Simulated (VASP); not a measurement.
Runs of VASP 6.6.1 on AlGa3N4. The structure is that of space group Pm (No. 6), or close to it. The cells are those of the table. 

| cell | gap on the mesh (eV) | pressure (GPa) | largest force (eV/Å) |
| --- | --- | --- | --- |
| a = 3.165, b = 5.478, c = 16.285 Å, 16 atoms | (a) | -0.5 | 2.12 |
| a = 3.165, b = 5.478, c = 9.985 Å, 16 atoms | 2.33 | (b) | 7.91 |
| a = 3.165, b = 5.478, c = 10.535 Å, 16 atoms | 1.94 | -3.1 | 1.64 |
| a = 3.165, b = 5.478, c = 10.135 Å, 16 atoms | 2.40 | 3.5 | 2.63 |

Alike in all rows: task single point; level PBEsol; potentials or basis VASP PAW PBE potentials, release 64 (Al, Ga_d, N); no spin polarisation; k mesh 8 × 5 × 3; cutoff (eV) 520; smearing gaussian 0.05 eV.

Problem. Fill in the values left out.

Solution. (a) none; (b) 9.8.

Caveats: the PAW data sets were made with another functional, which shifts forces and pressure a little; semilocal functionals underestimate gaps, and a narrow one can read as zero (at least some runs); the stress differs along the axes, from 2 to 26 GPa (at least some runs); the stress differs along the axes, from -8 to -1 GPa (at least some runs); the stress differs along the axes, from 1 to 9 GPa (at least some runs).

A k mesh can miss the band edges, and the runs leave out spin-orbit coupling on Ga.

Run times: 4 timed runs behind this (PBEsol single point; inputs of 16 atoms) needed 15 to 47 min of wall time each, on one MPI rank of Intel Xeon Platinum 8375C (Ice Lake). Launch command: `mpirun -np 1 vasp_std > vasp.out`. The hosts were shared, so the times are rough.
